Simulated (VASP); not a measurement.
ZnO5: relaxation of cell and atoms with PBE

The system is ZnO5.

```
Zn O
1.0
     2.60055    0.00000    0.00000
    -1.30028    2.25214    0.00000
     0.00000    0.00000   12.58936
Zn O
1 5
Cartesian
  0.0000 0.0000 0.0000
  0.0000 1.5014 10.3308
  0.0000 0.0000 8.3562
  0.0000 1.5014 6.2947
  0.0000 0.0000 4.2332
  0.0000 1.5014 2.2586
```

The cell was generated, and may not be a known phase.

| Item | Value |
| --- | --- |
| Program | VASP 6.6.1 |
| Task | relaxation of cell and atoms |
| Functional | PBE |
| Potentials or basis | VASP PAW PBE potentials, release 64 (Zn, O) |
| Cutoff | 600 eV |
| k mesh | 6 × 6 × 2 |
| Occupations | gaussian, width 0.1 eV |
| Spin | collinear spin, ferromagnetic start |
| Starting moments | [0.0, 1.0, 1.0, 1.0, 1.0, 1.0] μB |
| Dipole correction | no |
| Further INCAR settings | ALGO = Normal; EDIFF = 1e-07; IBRION = 2; EDIFFG = -0.04; NSW = 90; ISIF = 3 |

| Property | Result |
| --- | --- |
| Relaxed volume | 9.63 Å³/atom |
| Relaxed cell | a = 2.894 Å, b = 2.894 Å, c = 7.972 Å, α = 90.00°, β = 90.00°, γ = 120.00° |
| Space group after relaxing (to 0.1 Å) | P-6m2 (No. 187) |
| Energy gained by relaxing | 664.2 meV/atom |
| Ionic steps | 25 |
| Pressure after relaxing | 0.2 GPa |
| Largest force after relaxing | 0.033 eV/Å |
| Band gap on the k mesh | zero (filled and empty bands overlap) |
| Net moment | 0.00 μB per cell |
| Valence electrons inside the program's atomic spheres | Zn 10.87; O 4.83, 4.58, 4.52 (each value once) |

Forces in eV/Å, atoms in the order of the input:
```
Zn   0.000  0.000  0.000
O    0.000  0.000 -0.033
O    0.000  0.000  0.017
O    0.000  0.000  0.000
O    0.000  0.000 -0.017
O    0.000  0.000  0.033
```

Stress tensor (GPa, compression positive):
```
0.12 0.00 0.00
0.00 0.12 0.00
0.00 0.00 0.22
```

Step by step:
| step | energy change (eV) | largest force (eV/Å) | pressure (GPa) | volume (Å³) |
| --- | --- | --- | --- | --- |
| 1 | 0.0000 | 0.9518 | -4.14 | 73.73 |
| 2 | -0.2255 | 1.0731 | -2.09 | 70.38 |
| 3 | -1.1908 | 2.2722 | 5.95 | 60.70 |
| 4 | -0.2813 | 4.1458 | 74.78 | 43.07 |
| 5 | -0.3223 | 1.5171 | -4.24 | 57.17 |
| 6 | -1.4156 | 2.0915 | 16.08 | 49.94 |
| 7 | -1.4675 | 1.9701 | 26.52 | 48.01 |
| 8 | -1.4671 | 2.0174 | 22.18 | 48.75 |
| 9 | -1.5071 | 1.9846 | 23.98 | 48.47 |
| 10 | -1.5848 | 1.8809 | 30.01 | 47.62 |
| 11 | -1.4971 | 2.0727 | 45.22 | 45.90 |
| 12 | -1.5975 | 1.8247 | 33.12 | 47.22 |
| 13 | -1.6996 | 1.7844 | 32.19 | 47.41 |
| 14 | -1.9905 | 1.6726 | 29.64 | 47.97 |
| 15 | -2.5002 | 1.3991 | 25.13 | 49.07 |
| 16 | -3.2672 | 0.9464 | 18.10 | 51.22 |
| 17 | -3.8653 | 0.8531 | 10.03 | 55.21 |
| 18 | -3.8646 | 0.8417 | 9.48 | 55.64 |
| 19 | -3.9434 | 0.4875 | 5.12 | 56.71 |
| 20 | -3.9827 | 0.0527 | -0.51 | 58.30 |
| 21 | -3.9828 | 0.0652 | -0.29 | 58.23 |
| 22 | -3.9828 | 0.0746 | -0.12 | 58.17 |
| 23 | -3.9832 | 0.0691 | -0.09 | 58.14 |
| 24 | -3.9841 | 0.0558 | -0.02 | 58.03 |
| 25 | -3.9850 | 0.0331 | 0.15 | 57.81 |

Final structure:
```
Zn O
1.0
     2.89361    0.00000    0.00000
    -1.44680    2.50594    0.00000
     0.00000    0.00000    7.97219
Zn O
1 5
Cartesian
  2.8936 0.0000 0.0000
  0.0000 1.6706 6.8320
  2.8936 0.0000 5.1598
  0.0000 1.6706 3.9861
  2.8936 0.0000 2.8124
  0.0000 1.6706 1.1402
```

Levels at points of the mesh, in eV from the Fermi level:
Spin up:
| k point | band 19 | band 20 | band 21 | band 22 | band 23 | band 24 |
| --- | --- | --- | --- | --- | --- | --- |
| (0.00, 0.00, 0.00) | -0.52 | -0.52 | 0.02 | 0.02 | 0.29 | 0.29 |
| (0.50, 0.00, 0.00) | -1.33 | -0.86 | 0.23 | 0.62 | 0.85 | 1.04 |
| (0.00, 0.00, 0.50) | -0.27 | -0.17 | -0.17 | 0.19 | 0.33 | 0.33 |
| (0.50, 0.00, 0.50) | -0.73 | -0.40 | -0.28 | -0.25 | 0.86 | 1.17 |
Spin down:
| k point | band 18 | band 19 | band 20 | band 21 | band 22 | band 23 | band 24 | band 25 |
| --- | --- | --- | --- | --- | --- | --- | --- | --- |
| (0.00, 0.00, 0.00) | -0.79 | -0.52 | -0.52 | 0.02 | 0.02 | 0.29 | 0.29 | 1.25 |
| (0.50, 0.00, 0.00) | -1.42 | -1.33 | -0.86 | 0.23 | 0.62 | 0.85 | 1.04 | 1.06 |
| (0.00, 0.00, 0.50) | -0.27 | -0.27 | -0.17 | -0.17 | 0.19 | 0.33 | 0.33 | 0.49 |
| (0.50, 0.00, 0.50) | -1.25 | -0.73 | -0.40 | -0.29 | -0.25 | 0.86 | 1.17 | 1.34 |

Wall time 36 min on 1 thread of Intel(R) Xeon(R) Platinum 8488C (Sapphire Rapids) (shared host), peak memory 0.33 GiB.

Caveat: the k points lie up to 0.42 Å⁻¹ apart in the final cell; the volume moved by over 15 % at a fixed basis, so the end points are rough; semilocal functionals underestimate gaps, and a narrow one can read as zero.
